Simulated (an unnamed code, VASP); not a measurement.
# MgSe2 in VASP and in the unnamed code

The input INCAR:

```
PREC = Accurate
ENCUT = 520
EDIFF = 1E-7
ISMEAR = 0
SIGMA = 0.1
LREAL = False
LASPH = True
NELM = 60
ALGO = Normal
ISIF = 2
LWAVE = False
LCHARG = False
GGA = PE
NBANDS = 14
```

File KPOINTS:

```
Automatic mesh
0
Gamma
  6 6 6
```

The input POSCAR:

```
MgSe2
1.0
   -2.4845059900      2.4845059900      3.6853837900
    2.4845059900     -2.4845059900      3.6853837900
    2.4845059900      2.4845059900     -3.6853837900
Mg Se
1 2
Direct
    0.0000000000      0.0000000000      0.0000000000
    0.3299287900      0.3299287900      0.0000000000
    0.6700712100      0.6700712100      0.0000000000
```

Input for the unnamed code:

```yaml
crystal:
  lattice:
    - [-2.48450599, 2.48450599, 3.68538379]
    - [2.48450599, -2.48450599, 3.68538379]
    - [2.48450599, 2.48450599, -3.68538379]
  atoms:
    - { symbol: Mg, position: [0.0, 0.0, 0.0] }
    - { symbol: Se, position: [0.32992879, 0.32992879, 0.0] }
    - { symbol: Se, position: [0.67007121, 0.67007121, 0.0] }
basis:
  ecutwfc: 420
kpoints:
  mp_grid: { grid: [6, 6, 6] }
hamiltonian:
  xc: pbe
scf:
  occupations: { method: gaussian, width: 0.1 }
  lower_state_search: "off"
output:
  forces: true
  stress: true
  eigenvalues: true
```

Alike in both runs: task single point; functional PBE; k mesh 6 × 6 × 6; occupations gaussian, width 0.1 eV; no spin polarisation.

```csv
,VASP,unnamed code
version,VASP 6.6.1,unnamed code
potentials or method,"VASP PAW PBE potentials, release 64 (Mg, Se), cutoff 520 eV","scalar-relativistic, plane waves, PAW"
valence electrons in the cell,14,42
```

|  | VASP | unnamed code | unnamed code less VASP |
| --- | --- | --- | --- |
| gap on the k mesh at the Fermi level (eV) | none | none | - |
| pressure (GPa) | 0.5 | 0.5 | 0.00 |
| traceless stress, the component that is largest in VASP (GPa) | 8.11 | 8.11 | -0.003 |
| rms of the force components (eV/Å) | 0.150 | 0.152 | +0.0019 |

Atom by atom the forces differ by 0.002 eV/Å (rms over components). A gap of «none» marks a metal or a gap that the smearing closes. VASP's potentials hold 14 valence electrons a cell and the unnamed code's 42, so a difference there can come from the potentials and not from the codes.

Time and hardware:

|  | VASP | unnamed code |
| --- | --- | --- |
| wall time | not given | 3.8 s |
| run on | 1 core | 1 thread |
| processor | Intel Xeon 8259CL | Arm Neoverse V2 |
| launch command | `mpirun -np 1 vasp_std > vasp.out` | `dft run input.yaml --threads 1 --pin off --max-ram 2560MiB --backend cpu --events-out ev --progress --plain --runs-dir out` |

Each run was timed once on a host shared with other jobs, which can slow it. A time includes anything else that the run computed. The unnamed code was a development build.
